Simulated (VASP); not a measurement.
# SiO2 (P-1) in VASP: further runs, part 2 of 2

VASP 6.6.1.

## (3) Single point, LDA (shear of c along a, cell held: -3.0 %, then relaxed in part)

The input, INCAR:

```
  PREC = Accurate
  ENCUT = 520
  EDIFF = 1E-6
  ISMEAR = 0
  SIGMA = 0.02
  LREAL = False
  LASPH = True
  NELM = 60
  ALGO = Normal
  ISIF = 2
  LWAVE = False
  LCHARG = True
  LELF = True
  LVHAR = True
  NBANDS = 44
```

The input, KPOINTS:

```
Automatic mesh
0
Gamma
  6 6 6
```

The input, POSCAR:

```
SiO2
1.0
    0.0000000000      4.6987277972      7.3418642003
    2.3472040734      0.0000000000      7.3418642003
    2.3472040734      4.6334325251     -0.1020252804
Si O
4 8
Direct
    0.5615447245      0.5632226753      0.9359672111
    0.3100665129      0.3166764405      0.6923300632
    0.6884552755      0.6867773247      0.3140327889
    0.9399334871      0.9333235595      0.5576699368
    0.6250000000      0.1250000000      0.6250000000
    0.6250000000      0.6250000000      0.1250000000
    0.6250000000      0.6250000000      0.6250000000
    0.1250000000      0.6250000000      0.6250000000
    0.1899123796      0.8068597989      0.1807223290
    0.8181582604      0.1834409842      0.8102628856
    0.4318417396      0.0665590158      0.4397371144
    0.0600876204      0.4431402011      0.0692776710
```

Potentials or basis: VASP PAW LDA potentials, release 64 (Si, O).

Command:

```
$ cat potpaw_LDA.64/Si/POTCAR potpaw_LDA.64/O/POTCAR > POTCAR
$ mpirun -np 1 vasp_std > vasp.out
```

OUTCAR:

```text
PREC = Accurate
   ENCUT = 520
   EDIFF = 1E-6
   ISMEAR = 0
   LREAL = False
   LASPH = True
   NELM = 60
   ISIF = 2

 ion  position               nearest neighbor table
   1  0.562  0.563  0.936-   6 1.59   7 1.60  10 1.61   9 1.62   4 2.98   4 3.01
   2  0.310  0.317  0.692-   8 1.60   5 1.60  11 1.61  12 1.62   3 2.98   3 3.01
   3  0.688  0.687  0.314-   6 1.59   7 1.60  11 1.61  12 1.62   2 2.98   2 3.01
   4  0.940  0.933  0.558-   8 1.60   5 1.60  10 1.61   9 1.62   1 2.98   1 3.01
   5  0.625  0.125  0.625-   2 1.60   4 1.60
   6  0.625  0.625  0.125-   1 1.59   3 1.59
   7  0.625  0.625  0.625-   1 1.60   3 1.60
   8  0.125  0.625  0.625-   2 1.60   4 1.60
   9  0.190  0.807  0.181-   4 1.62   1 1.62
  10  0.818  0.183  0.810-   4 1.61   1 1.61
  11  0.432  0.067  0.440-   2 1.61   3 1.61
  12  0.060  0.443  0.069-   2 1.62   3 1.62

  Warning from LATTYP: Got some problem with cell dimensions!
  Tried to take original basis but could not verify dimensions!
  LATTYP: Found a triclinic cell.
 ALAT       =     8.7681347826
 B/A-ratio  =     0.8902069554
[... 1340 lines left out ...]
     43      11.6536      0.00000
     44      11.9617      0.00000

 [... further k-points ...]

------------------------ aborting loop because EDIFF is reached ----------------------------------------

  FORCE on cell =-STRESS in cart. coord.  units (eV):
  Direction    XX          YY          ZZ          XY          YZ          ZX
  --------------------------------------------------------------------------------------
  -------------------------------------------------------------------------------------
  Total        0.4480572      0.9764243      0.0238426      0.7313691     -0.0111525      2.2426413
  in kB        4.4327841      9.6601008      0.2358833      7.2356864     -0.1103360     22.1872214
  external PRESSURE =       4.7762561 kB  Pullay stress =       0.0000000 kB

 VOLUME and BASIS-vectors are now :
 -----------------------------------------------------------------------------
  energy-cutoff  :      520.00
  volume of cell :      161.94
      direct lattice vectors                 reciprocal lattice vectors
     0.000000000  4.698727797  7.341864200    -0.210059202  0.107890520  0.067156215
     2.347204073  0.000000000  7.341864200     0.213019399 -0.106411782  0.068102594
     2.347204073  4.633432525 -0.102025280     0.213019399  0.106411782 -0.068102594

 POSITION                                       TOTAL-FORCE (eV/Angst)
 -----------------------------------------------------------------------------------
      3.51890      6.97529      8.16240         0.008999     -0.003775      0.034074
      2.36834      4.66478      4.53083         0.003350      0.002395      0.036780
      2.34911      4.68991     10.06473        -0.008999      0.003775     -0.034074
      3.49967      7.00042     13.69630        -0.003350     -0.002395     -0.036780
      1.76040      5.83260      5.44263        -0.000000      0.000000      0.000000
      1.76040      3.51588      9.16458        -0.000000      0.000000      0.000000
      2.93401      5.83260      9.11356        -0.000000      0.000000      0.000000
      2.93401      3.48324      5.44263        -0.000000      0.000000      0.000000
      2.31806      1.72971      7.29973        -0.006396     -0.033865      0.002483
      2.33243      7.59860      7.27094        -0.001510      0.036917     -0.000711
      1.18838      4.06660      3.61433         0.001510     -0.036917      0.000711
      1.20275      0.60333      3.68756         0.006396      0.033865     -0.002483
 -----------------------------------------------------------------------------------
    total drift:                                0.000000      0.000000      0.000000

  FREE ENERGIE OF THE ION-ELECTRON SYSTEM (eV)
  ---------------------------------------------------
  free  energy   TOTEN  =      -103.6597956323 eV

  energy  without entropy=     -103.6597956323  energy(sigma->0) =     -103.65979563
```

OSZICAR:

```text
N       E                     dE             d eps       ncg     rms          rms(c)
DAV:   1     0.377145292304E+03    0.37715E+03   -0.33393E+04  9896   0.134E+03
DAV:   2    -0.894089743692E+02   -0.46655E+03   -0.45191E+03 12412   0.311E+02
DAV:   3    -0.116988519956E+03   -0.27580E+02   -0.27453E+02 12304   0.802E+01
DAV:   4    -0.117334018119E+03   -0.34550E+00   -0.34493E+00 12216   0.994E+00
DAV:   5    -0.117339924750E+03   -0.59066E-02   -0.59026E-02 12092   0.127E+00    0.305E+01
DAV:   6    -0.104017388939E+03    0.13323E+02   -0.50838E+01 11472   0.328E+01    0.152E+01
DAV:   7    -0.103798133939E+03    0.21925E+00   -0.14370E+00 11428   0.509E+00    0.521E+00
DAV:   8    -0.103680105405E+03    0.11803E+00   -0.75835E-02 12088   0.166E+00    0.203E+00
DAV:   9    -0.103659092725E+03    0.21013E-01   -0.29088E-02 12180   0.104E+00    0.311E-01
DAV:  10    -0.103659717314E+03   -0.62459E-03   -0.24072E-03 11760   0.256E-01    0.126E-01
DAV:  11    -0.103659787724E+03   -0.70410E-04   -0.30113E-04 11644   0.985E-02    0.278E-02
DAV:  12    -0.103659792934E+03   -0.52106E-05   -0.43868E-05 11656   0.395E-02    0.695E-03
DAV:  13    -0.103659795272E+03   -0.23375E-05   -0.32164E-06  9512   0.110E-02    0.624E-03
DAV:  14    -0.103659795632E+03   -0.36046E-06   -0.16378E-06  7728   0.736E-03
   1 F= -.10365980E+03 E0= -.10365980E+03  d E =-.534703E-21
```

stdout:

```text
POSCAR found type information on POSCAR SiO
 POSCAR found :  2 types and      12 ions
 scaLAPACK will be used
 LDA part: xc-table for (Slater(with rela. corr.)+CA(PZ))
 , standard interpolation
 POSCAR, INCAR and KPOINTS ok, starting setup
 FFT: planning ... GRIDC
 FFT: planning ... GRID_SOFT
 FFT: planning ... GRID
 WAVECAR not read
 entering main loop
```

Run time: 34 min. Hardware: 1 thread of AMD EPYC 9755, shared host; peak memory 0.65 GiB.

What came out:

- Free energy: -103.6598 eV
- Pressure: 0.5 GPa
- Largest force: 0.037 eV/Å
- Band gap on the k mesh: 5.56 eV

Forces in eV/Å, atoms in the order of the input:
```
Si   0.009 -0.004  0.034
Si   0.003  0.002  0.037
Si  -0.009  0.004 -0.034
Si  -0.003 -0.002 -0.037
O    0.000  0.000  0.000
O    0.000  0.000  0.000
O    0.000  0.000  0.000
O    0.000  0.000  0.000
O   -0.006 -0.034  0.002
O   -0.002  0.037 -0.001
O    0.002 -0.037  0.001
O    0.006  0.034 -0.002
```

Caveat: the cell differs from its parent crystal (shear of c along a, cell held: -3.0 %, then relaxed in part). A k mesh can miss the band edges.
